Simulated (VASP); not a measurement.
## Ag2O: single point with PBE

Ag2O:

```
Ag O
1.0
     4.65424    0.00000    0.00000
     0.00000    4.65424    0.00000
     0.00000    0.00000    4.65424
Ag O
4 2
Direct
  0.75000 0.25000 0.75000
  0.75000 0.75000 0.25000
  0.25000 0.75000 0.75000
  0.25000 0.25000 0.25000
  0.50000 0.50000 0.50000
  0.00000 0.00000 0.00000
```

```yaml
Program: VASP 6.6.1
Task: single point
Functional: PBE
Potentials_or_basis: VASP PAW PBE potentials, release 64 (Ag, O)
Cutoff: 600 eV
k_mesh: 6 × 6 × 6
Occupations: fermi-dirac, width 0.05 eV
Spin: no spin polarisation
```

```json
{"Pressure": "8.9 GPa"}
```

Levels at points of the mesh, in eV from the Fermi level:
```csv
k point,band 25,band 26,band 27,band 28,band 29,band 30,band 31,band 32
"(0.00, 0.00, 0.00)",-2.88,-0.11,-0.11,-0.11,-0.01,1.74,1.74,7.39
"(0.50, 0.00, 0.00)",-1.84,-1.84,-0.62,-0.62,2.04,2.04,4.60,4.60
"(0.50, 0.50, 0.00)",-1.86,-1.86,-1.00,-1.00,1.98,1.98,3.67,3.67
"(0.50, 0.50, 0.50)",-1.89,-0.85,-0.85,-0.85,2.32,2.32,2.32,4.90
```

Wall time 2.6 min on 1 thread of Intel Xeon 8259CL, with other jobs on the host, peak memory 0.27 GiB.

Caveat: the cell stands under pressure.
